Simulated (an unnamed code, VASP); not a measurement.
**Sn2GeO3 in VASP and in the unnamed code**

```xyz
6
Lattice="4.3314 0.0000 0.0000 -2.1657 3.7511 0.0000 0.0000 0.0000 6.9271" Properties=species:S:1:pos:R:3 pbc="T T T"
Sn    2.1657    1.2504    5.1574
Sn    0.0000    2.5008    1.7697
Ge    0.0000    0.0000    0.0000
O     0.0000    0.0000    3.4635
O     2.1657    1.2504    2.4476
O     0.0000    2.5008    4.4794
```

Change from the starting cell: species swapped into the Li3NdSb2 type (P-3m1, No. 164).

Alike in both runs: task relaxation of cell and atoms; functional PBE; k mesh 6 × 6 × 4; occupations gaussian, width 0.1 eV; no spin polarisation.

```csv
,VASP,unnamed code
version,VASP 6.6.1,unnamed code
potentials or method,"VASP PAW PBE potentials, release 64 (Sn_d, Ge_d, O), cutoff 600 eV","scalar-relativistic, plane waves, PAW"
valence electrons in the cell,60,60
```

The unnamed code gave:

| Property | Result |
| --- | --- |
| gap on the k mesh at the Fermi level, each at its own relaxed structure (eV) | none |
| relaxed volume (Å³/atom) | 14.62 |
| relaxed cell length with the largest relative difference (Å) | 5.993 |

Which values does VASP return?

gap on the k mesh at the Fermi level, each at its own relaxed structure (eV): none; relaxed volume (Å³/atom): 14.53; relaxed cell length with the largest relative difference (Å): 5.873.

A gap of «none» marks a metal or a gap that the smearing closes.

Noted on VASP's run: the volume moved by over 15 %.

Time and hardware:

- unnamed code: 21 s of wall time on 1 thread of an AMD EPYC 9R45 (Zen 5), started by `dft run input.yaml --threads 1 --pin off --max-ram 2560MiB --backend cpu --events-out ev --progress --plain --runs-dir out`.

Each run was timed once on a host shared with other jobs, which can slow it. The unnamed code's time covers its whole relaxation, of 12 steps. The unnamed code was a development build. These times show the scale of the cost.
